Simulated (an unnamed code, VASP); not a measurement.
Two plane-wave programs on La2O3

```
La O
1.0
     3.94046    0.00000    0.00000
    -1.97023    3.41254    0.00000
     0.00000    0.00000    6.18732
La O
2 3
Direct
  0.66667 0.33333 0.75263
  0.33333 0.66667 0.24737
  0.66667 0.33333 0.35470
  0.33333 0.66667 0.64530
  0.00000 0.00000 0.00000
```

Alike in both runs: functional PBE; k mesh 9 × 9 × 6; occupations gaussian, width 0.02 eV; no spin polarisation.

The unnamed code relaxed the structure, and its values are those at the end. VASP's run is a single point on that final structure, the one shown.

|  | VASP | unnamed code |
| --- | --- | --- |
| version | VASP 6.6.1 | unnamed code |
| potentials or method | VASP PAW PBE potentials, release 64 (La, O) | scalar-relativistic, plane waves, PAW |
| plane-wave cutoff (eV) | 600 | 420 |
| valence electrons in the cell | 40 | 40 |

The unnamed code gave:

- gap on the k mesh at the Fermi level (eV): 3.86
- least direct gap on the mesh (eV): 3.96
- pressure (GPa): 0.0
- rms of the force components (eV/Å): 0.000

Problem. Estimate VASP's values.

Solution. gap on the k mesh at the Fermi level (eV): 3.88; least direct gap on the mesh (eV): 3.98; pressure (GPa): -0.4; rms of the force components (eV/Å): 0.006.

Spin-orbit coupling is off throughout.

Time and hardware:

|  | unnamed code | VASP |
| --- | --- | --- |
| wall time | 80 s | not given |
| run on | 1 thread | 1 core |
| processor | Intel Xeon at 2.7 GHz | AMD EPYC 9755 |
| launch command | `dft run input.yaml --threads 1 --pin off --max-ram 3072MiB --backend cpu --events-out ev --progress --plain --runs-dir out` | `mpirun -np 1 vasp_std > vasp.out` |

Each time is that of a single run on a shared host, so it is rough. The unnamed code's time covers its whole relaxation, of 9 steps. The unnamed code was a development build.
